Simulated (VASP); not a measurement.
A run of VASP 6.6.1:

File POSCAR:

```
K4Mn2O
1.0
    0.0000000000      4.7782669700      0.0000000000
    4.7782669700      0.0000000000      0.0000000000
    2.3891334800      2.3891334800     -7.6744813600
K O Mn
4 1 2
Direct
    0.5000000000      0.0000000000      0.0000000000
    0.0000000000      0.5000000000      0.0000000000
    0.1553000000      0.1553000000      0.6894000000
    0.8447000000      0.8447000000      0.3106000000
    0.0000000000      0.0000000000      0.0000000000
    0.3539000000      0.3539000000      0.2922000000
    0.6461000000      0.6461000000      0.7078000000
```

Contents of INCAR.step1:

```
ALGO     = Normal         # electronic algorithm
EDIFF    = 1E-4           # SCF threshold, eV
ENCUT    = 520            # plane-wave cutoff, eV
GGA      = PE             # functional
ISMEAR   = -1             # smearing method
ISPIN    = 2              # spin polarisation
ISYM     = 0            
KPAR     = 4            
LASPH    = True           # aspherical terms in the spheres
LCHARG   = False          # write CHGCAR
LMAXMIX  = 4              # l up to which the mixer works
LREAL    = False          # projectors in reciprocal space
LWAVE    = True           # write WAVECAR
MAGMOM   = 0 0 0 0 0 4.5 -4.5 # initial moments
NBANDS   = 47             # bands
NELM     = 150            # most SCF steps
PREC     = Accurate       # precision mode
SIGMA    = 0.1            # smearing width, eV
```

The input INCAR.step2:

```
ALGO     = Normal         # electronic algorithm
EDIFF    = 1E-7           # SCF threshold, eV
ENCUT    = 520            # plane-wave cutoff, eV
ISIF     = 2              # what is computed and relaxed
ISMEAR   = -1             # smearing method
ISPIN    = 2              # spin polarisation
ISTART   = 1            
ISYM     = 0            
KPAR     = 4            
LASPH    = True           # aspherical terms in the spheres
LCHARG   = True           # write CHGCAR
LMAXMIX  = 4              # l up to which the mixer works
LMIXTAU  = True         
LORBIT   = 11             # projections on sites
LREAL    = False          # projectors in reciprocal space
LVHAR    = True         
LWAVE    = False          # write WAVECAR
MAGMOM   = 0 0 0 0 0 4.5 -4.5 # initial moments
METAGGA  = R2SCAN         # meta-GGA
NBANDS   = 47             # bands
NELM     = 150            # most SCF steps
PREC     = Accurate       # precision mode
SIGMA    = 0.1            # smearing width, eV
```

The input KPOINTS:

```
k-points
0
Gamma
  5 5 5
```

Potentials or basis: VASP PAW PBE potentials, release 64 (K_sv, O, Mn_pv).

Run with:

```console
$ cat potpaw_PBE.64/K_sv/POTCAR potpaw_PBE.64/O/POTCAR potpaw_PBE.64/Mn_pv/POTCAR > POTCAR
$ cp INCAR.step1 INCAR
$ mpirun -np 4 vasp_std > vasp.out
$ cp INCAR.step2 INCAR
$ mpirun -np 4 vasp_std > vasp.out
```

Hardware: 4 MPI ranks on Intel(R) Xeon(R) Platinum 8488C (Sapphire Rapids), on a shared host.

Problem. Estimate the wall time of this run.

Solution. It took 18 min on 4 MPI ranks on Intel(R) Xeon(R) Platinum 8488C (Sapphire Rapids) (shared host), peak memory 0.88 GiB a rank. Counts: k points 63.
